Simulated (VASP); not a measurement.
# GaReSi (P4/nmm) in VASP: further runs

GaReSi is run at these levels: LDA, r2SCAN; tasks: single point.

All numbers are computed with VASP 6.6.1; they aren't measurements. Logs are shortened: lines on timing, memory, paths and dates and some standing lists are left out, and cuts for length are marked.

### 1 The cell of the first run

It takes space group P4/nmm (No. 129, tetragonal). Conventional cell: a = 3.210 Å, b = 3.210 Å, c = 8.115 Å, α = 90.00°, β = 90.00°, γ = 90.00°. Within 3.5 Å of Ga (site symmetry 4mm) lie 8 Ga at 2.67 to 3.21 Å and 1 Si at 2.67 Å and 5 Re at 2.72 to 2.90 Å. Si (site symmetry 4mm) has 5 Re at 2.54 to 2.55 Å and 8 Si at 2.65 to 3.21 Å and 1 Ga at 2.67 Å within 3.4 Å. Re (site symmetry 4mm) has 5 Si at 2.54 to 2.55 Å and 5 Ga at 2.72 to 2.90 Å and 4 Re at 3.21 Å within 3.4 Å.

### 2 Single point, LDA

The input, INCAR:

```
PREC     = Accurate       # precision mode
ENCUT    = 520            # plane-wave cutoff, eV
EDIFF    = 1E-6           # SCF threshold, eV
ISMEAR   = 0              # smearing method
SIGMA    = 0.01           # smearing width, eV
LREAL    = False          # projectors in reciprocal space
LASPH    = True           # aspherical terms in the spheres
NELM     = 80             # most SCF steps
ALGO     = Normal         # electronic algorithm
ISIF     = 2              # what is computed and relaxed
LWAVE    = False          # write WAVECAR
LCHARG   = False          # write CHGCAR
NBANDS   = 33             # bands
```

The input, KPOINTS:

```
regular mesh
0
Gamma
  12 12 6
```

The input, POSCAR:

```
GaReSi
1.0
    3.2103103542      0.0000000000      0.0000000000
    0.0000000000      3.2103103542      0.0000000000
    0.0000000000      0.0000000000      8.1154343491
Ga Si Re
2 2 2
Direct
    0.5000000000      0.0000000000      0.9136582377
    0.0000000000      0.5000000000      0.0863417623
    0.0000000000      0.5000000000      0.4155231367
    0.5000000000      0.0000000000      0.5844768633
    0.0000000000      0.5000000000      0.7287746583
    0.5000000000      0.0000000000      0.2712253417
```

Potentials or basis: VASP PAW LDA potentials, release 64 (Ga_d, Si, Re).

The run is started by

```sh
$ cat potpaw_LDA.64/Ga_d/POTCAR potpaw_LDA.64/Si/POTCAR potpaw_LDA.64/Re/POTCAR > POTCAR
$ mpirun -np 1 vasp_std > vasp.out
```

OUTCAR:

```text
PREC = Accurate
   ENCUT = 520
   EDIFF = 1E-6
   ISMEAR = 0
   LREAL = False
   LASPH = True
   NELM = 80
   ISIF = 2

 ion  position               nearest neighbor table
   1  0.500  0.000  0.914-   2 2.67   2 2.67   2 2.67   2 2.67   4 2.67   5 2.72   5 2.72   5 2.72
                             5 2.72   6 2.90
   2  0.000  0.500  0.086-   1 2.67   1 2.67   1 2.67   1 2.67   3 2.67   6 2.72   6 2.72   6 2.72
                             6 2.72   5 2.90
   3  0.000  0.500  0.416-   5 2.54   6 2.55   6 2.55   6 2.55   6 2.55   4 2.65   4 2.65   4 2.65
                             4 2.65   2 2.67
   4  0.500  0.000  0.584-   6 2.54   5 2.55   5 2.55   5 2.55   5 2.55   3 2.65   3 2.65   3 2.65
                             3 2.65   1 2.67
   5  0.000  0.500  0.729-   3 2.54   4 2.55   4 2.55   4 2.55   4 2.55   1 2.72   1 2.72   1 2.72
                             1 2.72   2 2.90
   6  0.500  0.000  0.271-   4 2.54   3 2.55   3 2.55   3 2.55   3 2.55   2 2.72   2 2.72   2 2.72
                             2 2.72   1 2.90

  LATTYP: Found a simple tetragonal cell.
 ALAT       =     3.2103103542
 C/A-ratio  =     2.5279282853

  Lattice vectors:

 A1 = (   3.2103103542,   0.0000000000,   0.0000000000)
 A2 = (   0.0000000000,   3.2103103542,   0.0000000000)
 A3 = (   0.0000000000,   0.0000000000,   8.1154343491)

Analysis of symmetry for initial positions (statically):
=====================================================================
 Subroutine PRICEL returns:
 Original cell was already a primitive cell.

 Routine SETGRP: Setting up the symmetry group for a
 simple tetragonal supercell.

 Subroutine GETGRP returns: Found 16 space group operations
 (whereof  8 operations were pure point group operations)
 out of a pool of 16 trial point group operations.

The static configuration has the point symmetry D_2d.
 The point group associated with its full space group is D_4h.

Analysis of symmetry for dynamics (positions and initial velocities):
=====================================================================
 Subroutine PRICEL returns:
 Original cell was already a primitive cell.

 Routine SETGRP: Setting up the symmetry group for a
 simple tetragonal supercell.

 Subroutine GETGRP returns: Found 16 space group operations
 (whereof  8 operations were pure point group operations)
 out of a pool of 16 trial point group operations.

The dynamic configuration has the point symmetry D_2d.
 The point group associated with its full space group is D_4h.

 Subroutine INISYM returns: Found 16 space group operations
 (whereof  8 operations are pure point group operations),
 and found     1 'primitive' translations

----------------------------------------------------------------------------------------

                                     Primitive cell

  volume of cell :      83.6384

  direct lattice vectors                    reciprocal lattice vectors
     3.210310354  0.000000000  0.000000000     0.311496363  0.000000000  0.000000000
     0.000000000  3.210310354  0.000000000     0.000000000  0.311496363  0.000000000
     0.000000000  0.000000000  8.115434349     0.000000000  0.000000000  0.123221994

  length of vectors
     3.210310354  3.210310354  8.115434349     0.311496363  0.311496363  0.123221994

  position of ions in fractional coordinates (direct lattice)
     0.500000000  0.000000000  0.913658238
     0.000000000  0.500000000  0.086341762
     0.000000000  0.500000000  0.415523137
     0.500000000  0.000000000  0.584476863
     0.000000000  0.500000000  0.728774658
     0.500000000  0.000000000  0.271225342

  ion indices of the primitive-cell ions
   primitive index   ion index
                 1           1
                 2           2
                 3           3
                 4           4
                 5           5
                 6           6

----------------------------------------------------------------------------------------

 KPOINTS: regular mesh

Automatic generation of k-mesh.
 Grid dimensions read from file:
 generate k-points for:   12   12    6

 Generating k-lattice:

  Cartesian coordinates                     Fractional coordinates (reciprocal lattice)
     0.025958030  0.000000000  0.000000000     0.083333333  0.000000000  0.000000000
     0.000000000  0.025958030  0.000000000     0.000000000  0.083333333  0.000000000
     0.000000000  0.000000000  0.020536999     0.000000000  0.000000000  0.166666667

  Length of vectors
     0.025958030  0.025958030  0.020536999

  Shift w.r.t. Gamma in fractional coordinates (k-lattice)
     0.000000000  0.000000000  0.000000000

 Subroutine IBZKPT returns following result:
 ===========================================

 Found    112 irreducible k-points:

 Following reciprocal coordinates:
            Coordinates               Weight
  0.000000  0.000000  0.000000      1.000000
  0.083333  0.000000  0.000000      4.000000
  0.166667  0.000000  0.000000      4.000000
  0.250000  0.000000  0.000000      4.000000
  0.333333  0.000000  0.000000      4.000000
  0.416667  0.000000  0.000000      4.000000
[... 16 lines left out ...]
  0.333333  0.333333  0.000000      4.000000
  0.416667  0.333333  0.000000      8.000000
 [... further k-points ...]
   k-points           NKPTS =    112   k-points in BZ     NKDIM =    112   number of bands    NBANDS=     33
   number of dos      NEDOS =    301   number of ions     NIONS =      6
   total plane-waves  NPLWV =  34560
   dimension x,y,z NGX =    24 NGY =   24 NGZ =   60
   dimension x,y,z NGXF=    48 NGYF=   48 NGZF=  120
   ions per type =               2   2   2
   NGX,Y,Z   is equivalent  to a cutoff of  12.43, 12.43, 12.29 a.u.
   NGXF,Y,Z  is equivalent  to a cutoff of  24.86, 24.86, 24.58 a.u.
 SYSTEM =  unknown system
   PREC   = accura    normal or accurate (medium, high low for compatibility)
   ISTART =      0    job   : 0-new  1-cont  2-samecut
   ICHARG =      2    charge: 1-file 2-atom 10-const
   ISPIN  =      1    spin polarized calculation?
   LNONCOLLINEAR =      F non collinear calculations
   LSORBIT =      F    spin-orbit coupling
   LASPH  =      T    aspherical Exc in radial PAW
   ENCUT  =  520.0 eV  38.22 Ry    6.18 a.u.   5.97  5.97 15.09*2*pi/ulx,y,z
   NELM   =     80;   NELMIN=  2; NELMDL= -5     # of ELM steps
   EDIFF  = 0.1E-05   stopping-criterion for ELM
   LREAL  =      F    real-space projection
   EDIFFG = 0.1E-04   stopping-criterion for IOM
   NSW    =      0    number of steps for IOM
   IBRION =     -1    ionic relax: 0-MD 1-quasi-New 2-CG
   NFREE  =      0    steps in history (QN), initial steepest desc. (CG)
   ISIF   =      2    stress and relaxation
   ISYM   =      2    0-nonsym 1-usesym 2-fastsym
   POTIM  = 0.5000    time-step for ionic-motion
   TEBEG  =    0.0;   TEEND  =   0.0 temperature during run
   PSTRESS=    0.0 pullay stress
   NELECT =      48.0000    total number of electrons
   NUPDOWN=      -1.0000    fix difference up-down
   EMIN   =  10.00;   EMAX   =-10.00  energy-range for DOS
   EFERMI =   0.00;   METHOD = LEGACY
   ISMEAR =     0;   SIGMA  =   0.01  broadening in eV -4-tet -1-fermi 0-gaus
   EFERMI_NEDOS =   21; number of points for ismear=-14 and -15
   IALGO  =     38    algorithm
   IMIX   =      4    mixing-type and parameters
     AMIX     =   0.40;   BMIX     =  1.00
     AMIX_MAG =   1.60;   BMIX_MAG =  1.00
  volume/ion in A,a.u.               =      13.94        94.07
  Fermi-wavevector in a.u.,A,eV,Ry     =   1.360463  2.570902 25.182462  1.850859
  Thomas-Fermi vector in A             =   2.487123
   LORBIT       =      0    0 simple, 1 ext, 2 COOP (PROOUT), +10 PAW based schemes
   GGA     = CA    functional components
   LHFCALC =     F    Hartree Fock is set to
   AEXX    =    0.0000 exact exchange contribution
   IVDW    =     0    specifies the selected vdW correction
   LEPSILON=     F    determine dielectric tensor
   LRPA    =     F    only Hartree local field effects (RPA)
 non-spin polarized calculation
 Gauss-broadening in eV      SIGMA  =   0.01
  energy-cutoff  :      520.00
  volume of cell :       83.64
 maximum number of plane-waves:      2278
 NGX is ok and might be reduce to    24

 number of electron      48.0000009 magnetization

 Free energy of the ion-electron system (eV)
  ---------------------------------------------------
  ext. energy  EPLUGINS =         0.00000000
  ---------------------------------------------------
  free energy    TOTEN  =       -48.83132507 eV

  energy without entropy =      -48.83132507  energy(sigma->0) =      -48.83132507

 E-fermi :   9.1654     XC(G=0): -12.8512

 val. band max:        9.0762732862   @ k =   0.0000   0.0000   0.5000
 cond. band min:       9.2333245651   @ k =   0.2500   0.0000   0.0000
 fundamental gap:      0.1570512788
 Fermi energy:         9.1654412668

 k-point     1 :       0.0000    0.0000    0.0000
  band No.  band energies     occupation
      1      -6.1708      2.00000
      2      -6.0958      2.00000
      3      -6.0401      2.00000
      4      -5.9951      2.00000
      5      -5.9951      2.00000
      6      -5.8551      2.00000
[... 25 lines left out ...]
     32      15.0390      0.00000
     33      15.0660      0.00000

 k-point     2 :       0.0833    0.0000    0.0000
  band No.  band energies     occupation
      1      -6.1625      2.00000
      2      -6.0914      2.00000
      3      -6.0475      2.00000
      4      -6.0020      2.00000
      5      -5.9918      2.00000
      6      -5.8779      2.00000
[... 25 lines left out ...]
     32      14.9144      0.00000
     33      15.0712      0.00000
[... 754 lines left out ...]
     32      13.1415      0.00000
     33      13.5441      0.00000

 k-point    24 :       0.4167    0.3333    0.0000
  band No.  band energies     occupation
      1      -6.1496      2.00000
      2      -6.1030      2.00000
      3      -6.0429      2.00000
      4      -5.9757      2.00000
      5      -5.9373      2.00000
      6      -5.8801      2.00000
[... 25 lines left out ...]
     32      13.6067      0.00000
     33      14.2213      0.00000

 [... further k-points ...]

------------------------ aborting loop because EDIFF is reached ----------------------------------------

  FORCE on cell =-STRESS in cart. coord.  units (eV):
  Direction    XX          YY          ZZ          XY          YZ          ZX
  --------------------------------------------------------------------------------------
  -------------------------------------------------------------------------------------
  Total       -4.7956104     -4.7956104     -5.1178852      0.0000000      0.0000000      0.0000000
  in kB      -91.8647006    -91.8647006    -98.0381959      0.0000000      0.0000000      0.0000000
  external PRESSURE =     -93.9225324 kB  Pullay stress =       0.0000000 kB

 VOLUME and BASIS-vectors are now :
 -----------------------------------------------------------------------------
  energy-cutoff  :      520.00
  volume of cell :       83.64
      direct lattice vectors                 reciprocal lattice vectors
     3.210310354  0.000000000  0.000000000     0.311496363  0.000000000  0.000000000
     0.000000000  3.210310354  0.000000000     0.000000000  0.311496363  0.000000000
     0.000000000  0.000000000  8.115434349     0.000000000  0.000000000  0.123221994

 POSITION                                       TOTAL-FORCE (eV/Angst)
 -----------------------------------------------------------------------------------
      1.60516      0.00000      7.41473        -0.000000     -0.000000     -0.061535
      0.00000      1.60516      0.70070         0.000000      0.000000      0.061535
      0.00000      1.60516      3.37215         0.000000     -0.000000     -0.134022
      1.60516      0.00000      4.74328         0.000000     -0.000000      0.134022
      0.00000      1.60516      5.91432         0.000000      0.000000      0.004936
      1.60516      0.00000      2.20111         0.000000     -0.000000     -0.004936
 -----------------------------------------------------------------------------------
    total drift:                                0.000000      0.000000      0.000000

  FREE ENERGIE OF THE ION-ELECTRON SYSTEM (eV)
  ---------------------------------------------------
  free  energy   TOTEN  =       -48.8313250741 eV

  energy  without entropy=      -48.8313250741  energy(sigma->0) =      -48.83132507
```

Wall time 2.1 min (1 thread of AMD EPYC 9R45 (Zen 5), shared host); peak memory 0.34 GiB.

Results:

| Quantity | Value |
| --- | --- |
| Free energy | -48.8313 eV |
| Pressure | -9.4 GPa |
| Largest force | 0.134 eV/Å |
| Band gap on the k mesh | 0.16 eV (least direct gap 0.83 eV) |

Forces in eV/Å, atoms in the order of the input:
```
Ga   0.000  0.000 -0.062
Ga   0.000  0.000  0.062
Si   0.000  0.000 -0.134
Si   0.000  0.000  0.134
Re   0.000  0.000  0.005
Re   0.000  0.000 -0.005
```

Caveat: the cell stands under tension; spin-orbit coupling is left out, which moves the levels of the heavy elements.

### 3 Single point, r2SCAN

POSCAR is that of step 2.

The input, INCAR.step1:

```
SYSTEM = GaReSi
PREC = Accurate
ENCUT = 520
ISMEAR = 0
SIGMA = 0.01
LREAL = .FALSE.
LASPH = .TRUE.
NELM = 60
NBANDS = 33
GGA = PE
ALGO = Normal
EDIFF = 1E-4
LWAVE = .TRUE.
LCHARG = .FALSE.
```

The input, INCAR.step2:

```
SYSTEM = GaReSi
PREC = Accurate
ENCUT = 520
EDIFF = 1E-6
ISMEAR = 0
SIGMA = 0.01
LREAL = .FALSE.
LASPH = .TRUE.
NELM = 60
ALGO = Normal
ISIF = 2
LWAVE = .FALSE.
LCHARG = .FALSE.
METAGGA = R2SCAN
LMIXTAU = .TRUE.
NBANDS = 33
ISTART = 1
```

The input, KPOINTS:

```
regular mesh
0
G
  12 12 6
  0 0 0
```

Potentials or basis: VASP PAW PBE potentials, release 64 (Ga_d, Si, Re).

The run is started by

```sh
$ cat potpaw_PBE.64/Ga_d/POTCAR potpaw_PBE.64/Si/POTCAR potpaw_PBE.64/Re/POTCAR > POTCAR
$ cp INCAR.step1 INCAR
$ mpirun -np 1 vasp_std > vasp.out
$ cp INCAR.step2 INCAR
$ mpirun -np 1 vasp_std > vasp.out
```

Run time: 9.2 min. Hardware: 1 thread of AMD EPYC 9R45 (Zen 5), shared host; peak memory 0.37 GiB.

The run converged. Its results:

- Free energy: -147.3053 eV
- Pressure: -4.9 GPa
- Largest force: 0.101 eV/Å
- Band gap on the k mesh: 0.38 eV (least direct gap 1.01 eV)

Forces on the atoms (eV/Å):
```
Ga   0.000  0.000 -0.090
Ga   0.000  0.000  0.090
Si   0.000  0.000 -0.101
Si   0.000  0.000  0.101
Re   0.000  0.000 -0.005
Re   0.000  0.000  0.005
```

Stress tensor (GPa, compression positive):
```
-4.45  0.00  0.00
 0.00 -4.45  0.00
 0.00  0.00 -5.93
```

Levels at points of the mesh, in eV from the valence-band top:
```csv
k point,band 22,band 23,band 24,band 25,band 26,band 27
"(0.00, 0.00, 0.00)",-0.91,-0.11,0.00,1.01,1.01,3.45
"(0.50, 0.00, 0.00)",-2.44,-0.85,-0.85,1.77,1.77,3.16
"(0.50, 0.50, 0.00)",-3.25,-0.99,-0.99,2.08,2.08,2.55
"(0.00, 0.00, 0.50)",-1.38,-0.11,0.00,2.02,2.48,2.48
"(0.50, 0.00, 0.50)",-2.83,-0.78,-0.78,1.94,1.94,3.79
"(0.50, 0.50, 0.50)",-1.75,-1.61,-1.61,0.77,0.77,2.08
```

Caveat: the cell stands under tension; the PAW data sets were made with another functional, which shifts forces and pressure a little; spin-orbit coupling is left out, which moves the levels of the heavy elements.
